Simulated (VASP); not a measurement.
Write the native input for VASP 6.6.1 that does the following.

* Task: single point
* Functional: PBE
* Potentials or basis: VASP PAW PBE potentials, release 64 (S, Mn_pv)
* Cutoff: 520 eV
* k mesh: 4 × 6 × 7
* Occupations: fermi-dirac, width 0.1 eV
* Spin: collinear spin, antiferromagnetic start
* Starting moments: [0.04, -0.04, 4.93, -4.93] μB
* Hubbard terms: Mn d U = 4.2 eV
* Dipole correction: no
* Further INCAR settings: ALGO = Normal; EDIFF = 1e-06; NBANDS = 31; ISYM = 0

The structure of MnS lies in POSCAR:

```
MnS
1.0
   -2.6045000000     -2.6045000000     -5.2090000000
    2.6045000000     -2.6045000000      0.0000000000
   -2.6045000000     -2.6045000000      0.0000000000
S Mn
2 2
Direct
    0.0000000000      0.5000000000      0.5000000000
    0.5000000000      0.0000000000      0.5000000000
    0.0000000000      0.0000000000      0.0000000000
    0.5000000000      0.5000000000      0.0000000000
```

The input as run:

INCAR

```
SYSTEM = MnS
PREC = Accurate
ENCUT = 520
EDIFF = 1E-6
ISMEAR = -1
SIGMA = 0.1
LREAL = .FALSE.
LASPH = .TRUE.
NELM = 150
ALGO = Normal
ISIF = 2
LWAVE = .FALSE.
LCHARG = .FALSE.
ISPIN = 2
MAGMOM = 0.04 -0.04 4.93 -4.93
LORBIT = 11
LMAXMIX = 4
LDAU = .TRUE.
LDAUTYPE = 2
LDAUL = -1 2
LDAUU = 0 4.2
LDAUJ = 0 0
LDAUPRINT = 1
GGA = PE
ISYM = 0
NBANDS = 31
```

KPOINTS

```
Automatic mesh
0
G
  4 6 7
  0 0 0
```

Potentials or basis: VASP PAW PBE potentials, release 64 (S, Mn_pv).

Command:

```bash
$ cat potpaw_PBE.64/S/POTCAR potpaw_PBE.64/Mn_pv/POTCAR > POTCAR
$ mpirun -np 1 vasp_std > vasp.out
```

Results of the run:

```json
{
 "Pressure": "3.8 GPa",
 "Band gap on the k mesh": "1.29 eV",
 "Net moment": "0.00 μB per cell",
 "Site moments": "S +0.03, -0.03; Mn +4.58, -4.58 μB",
 "Valence electrons inside the program's atomic spheres": "S 3.79; Mn 11.28"
}
```

Caveat: the cell stands under pressure; the antiferromagnetic order is the one typed at the start, and another may lie lower.

It took 4.8 min on 1 thread of Intel(R) Xeon(R) Processor (Emerald Rapids), on a shared host, peak memory 0.39 GiB.
